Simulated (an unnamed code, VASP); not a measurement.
# Two plane-wave programs on Al3BP2

```
Al B P
1.0
     4.86443    0.00000    0.00000
    -2.43222    4.21272    0.00000
     0.00000    0.00000    7.60149
Al B P
3 1 2
Direct
  0.50000 0.00000 0.50000
  0.00000 0.50000 0.50000
  0.50000 0.50000 0.50000
  0.00000 0.00000 0.50000
  0.33333 0.66667 0.50000
  0.66667 0.33333 0.50000
```

Alike in both runs: task relaxation of cell and atoms; functional PBE; k mesh 6 × 6 × 2; occupations gaussian, width 0.1 eV; no spin polarisation.

|  | VASP | unnamed code |
| --- | --- | --- |
| version | VASP 6.6.1 | unnamed code |
| potentials or method | VASP PAW PBE potentials, release 64 (Al, B_h, P), cutoff 910 eV | scalar-relativistic, plane waves, PAW |
| valence electrons in the cell | 22 | 22 |

```tsv
	VASP	unnamed code	unnamed code less VASP
gap on the k mesh at the Fermi level, each at its own relaxed structure (eV)	none	none	-
relaxed volume (Å³/atom)	65.40	44.32	-21.082
relaxed cell length with the largest relative difference (Å)	7.597	5.161	-2.4355
```

A gap of «none» marks a metal or a gap that the smearing closes. One of these differences is far larger than is usual between the two programs; its cause wasn't traced.

The k mesh is coarse, so the values compare programs but aren't converged. Noted on VASP's run: the volume moved by over 15 %.

How long it took:

|  | VASP | unnamed code |
| --- | --- | --- |
| wall time | not given | 126 s |
| run on | 1 core | 1 thread |
| processor | Intel Xeon 6975P-C (Granite Rapids) | Intel Xeon at 2.7 GHz |
| launch command | `mpirun -np 1 vasp_std > vasp.out` | `dft run input.yaml --threads 1 --pin off --max-ram 2560MiB --backend cpu --events-out ev --progress --plain --runs-dir out` |

Each time is that of a single run on a host shared with other jobs, which can slow it. The unnamed code's time covers its whole relaxation, of 22 steps. The unnamed code was a development build. These times show the scale of the cost.
